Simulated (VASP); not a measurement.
Crystal: TiBr2.

```
Ti Br
1.0
     3.62900    0.00000    0.00000
    -1.81450    3.14281    0.00000
     0.00000    0.00000    6.49200
Ti Br
1 2
Direct
  0.00000 0.00000 0.00000
  0.33333 0.66667 0.25000
  0.66667 0.33333 0.75000
```

| Property | Result |
| --- | --- |
| Program | VASP 6.6.1 |
| Task | relaxation of cell and atoms |
| Functional | PBE |
| Potentials or basis | VASP PAW PBE potentials, release 64 (Ti_sv, Br) |
| Cutoff | 600 eV |
| k mesh | 8 × 8 × 4 |
| Occupations | fermi-dirac, width 0.1 eV |
| Spin | no spin polarisation |

At the start: pressure -0.7 GPa; volume 24.68 Å³/atom.

Question: Where does the relaxation end?

Answer: Over 18 steps the energy falls by 19.7 meV/atom and the volume is 26.45 Å³/atom (+7.2 %); space group P-3m1 (No. 164, to 0.1 Å) before and after.

The path:
```tsv
step	energy change (eV)	largest force (eV/Å)	pressure (GPa)	volume (Å³)
1	0.0000	0.0963	-0.75	74.04
2	-0.0170	0.0066	0.20	72.81
3	-0.0225	0.1051	1.16	71.68
4	-0.0334	0.0085	0.69	72.14
5	-0.0365	0.2270	-0.15	72.96
6	-0.0381	0.1451	0.14	72.66
7	-0.0398	0.1364	0.14	72.90
8	-0.0445	0.1119	0.10	73.63
9	-0.0513	0.0657	0.07	75.08
10	-0.0572	0.0241	0.08	78.02
11	-0.0575	0.0466	0.12	78.79
12	-0.0544	0.1732	-0.91	80.92
13	-0.0583	0.0224	-0.23	79.47
14	-0.0579	0.0218	0.20	79.31
15	-0.0590	0.0203	-0.04	79.40
16	-0.0590	0.0209	-0.04	79.40
17	-0.0588	0.0334	0.21	79.16
18	-0.0590	0.0063	0.03	79.34
```

Final structure:
```xyz
3
Lattice="3.5209 0.0000 0.0000 -1.7604 3.0491 0.0000 0.0000 0.0000 7.3901" Properties=species:S:1:pos:R:3 pbc="T T T"
Ti    0.0000    0.0000    0.0000
Br    0.0000    2.0328    1.6798
Br    1.7604    1.0164    5.7104
```

Caveat: this functional lacks dispersion, which binds the layers, so the pressure and a relaxed spacing across them are unreliable.

Timing: the PBE cell relaxation behind this (3 atoms in its input) needed 11 min on one MPI rank of Intel Xeon Platinum 8488C (Sapphire Rapids). Command: `mpirun -np 1 vasp_std > vasp.out`. The host was shared with other jobs.
